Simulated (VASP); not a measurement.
## LiH20ClO10: single point with PBE+D3(BJ)

System: LiH20ClO10.

```
O H Li Cl
1.0
     7.00680    0.00000    0.00000
     0.00000    7.00680    0.00000
     0.00000    0.00000    7.00680
O H Li Cl
10 20 1 1
Direct
  0.06836 0.08506 0.25398
  0.91167 0.36580 0.45275
  0.24436 0.83336 0.74610
  0.68435 0.61878 0.84912
  0.74796 0.81017 0.43542
  0.15852 0.45053 0.73039
  0.29671 0.33455 0.09241
  0.48616 0.85915 0.07389
  0.73012 0.21214 0.05286
  0.23215 0.68072 0.29403
  0.14355 0.17345 0.17075
  0.00766 0.17086 0.35438
  0.78470 0.33860 0.50221
  0.99803 0.39372 0.56253
  0.34609 0.90876 0.67216
  0.30629 0.84060 0.87308
  0.73994 0.67165 0.72498
  0.78465 0.53903 0.90977
  0.69360 0.93589 0.45793
  0.66834 0.74462 0.34582
  0.18289 0.59251 0.71590
  0.27532 0.37327 0.69116
  0.43649 0.30242 0.08182
  0.26016 0.36290 0.96097
  0.55587 0.98410 0.05667
  0.56689 0.77469 0.98596
  0.83762 0.15152 0.13230
  0.71218 0.15608 0.92866
  0.29917 0.76888 0.20921
  0.25932 0.54930 0.23893
  0.01884 0.82623 0.38543
  0.53408 0.13122 0.59893
```

```yaml
Program: VASP 6.6.1
Task: single point
Functional: PBE
Dispersion: D3(BJ)
Potentials_or_basis: VASP PAW PBE potentials, release 64 (O, H, Li_sv, Cl)
Cutoff: 650 eV
k_mesh: 1 × 1 × 1
Occupations: fermi-dirac, width 0.05 eV
Spin: no spin polarisation
Dipole_correction: no
Further_INCAR_settings: LREAL = Auto; ALGO = Normal; EDIFF = 1e-06; NBANDS = 67
```

| Quantity | Value |
| --- | --- |
| Pressure | -2.2 GPa |
| Largest force | 1.892 eV/Å |
| Band gap on the k mesh | 4.32 eV |
| Dispersion energy per atom | -0.040 eV |

Forces in eV/Å, atoms in the order of the input:
```
O   -1.144 -0.295  0.479
O    0.233  0.042 -0.229
O    1.006  0.519 -0.433
O    1.203  0.282 -1.080
O    1.632 -0.737  0.439
O    0.956 -0.616 -0.140
O    1.526 -0.217  0.057
O    1.419  0.550 -1.123
O    0.209  0.042  1.518
O   -0.317 -1.226 -0.106
H    0.304 -0.237  0.499
H    0.419  0.255 -0.563
H   -0.267 -0.216  0.263
H   -0.145  0.027  0.112
H   -1.021 -0.546  0.293
H   -0.359 -0.031 -0.006
H   -0.704 -0.638  1.403
H   -0.590  0.371 -0.453
H   -0.877  0.719  0.332
H   -0.659 -0.198 -0.533
H    0.660 -0.503  0.090
H   -0.973  1.112 -0.068
H   -0.920  0.145  0.362
H   -0.456  0.437 -0.421
H   -0.783 -0.680  0.619
H   -0.467  0.008  0.521
H   -0.787  0.322 -1.285
H    0.552 -0.301 -0.781
H    0.483  0.129 -0.096
H   -0.381  1.053  0.391
Li   0.345  0.005 -0.329
Cl  -0.097  0.423  0.270
```

Stress tensor (GPa, compression positive):
```
-3.02  0.73  0.04
 0.73 -2.15  0.66
 0.04  0.66 -1.35
```

Levels at points of the mesh, in eV from the valence-band top:
| k point | band 41 | band 42 | band 43 | band 44 | band 45 | band 46 | band 47 | band 48 | band 49 | band 50 |
| --- | --- | --- | --- | --- | --- | --- | --- | --- | --- | --- |
| (0.00, 0.00, 0.00) | -0.71 | -0.56 | -0.17 | -0.07 | 0.00 | 4.32 | 7.18 | 7.22 | 7.60 | 7.76 |

It took 74 s on 1 thread of Intel Xeon 8481C, on a shared host, peak memory 0.46 GiB.

Caveat: the k points lie up to 0.90 Å⁻¹ apart; the atoms stand as in a frame of molecular dynamics.
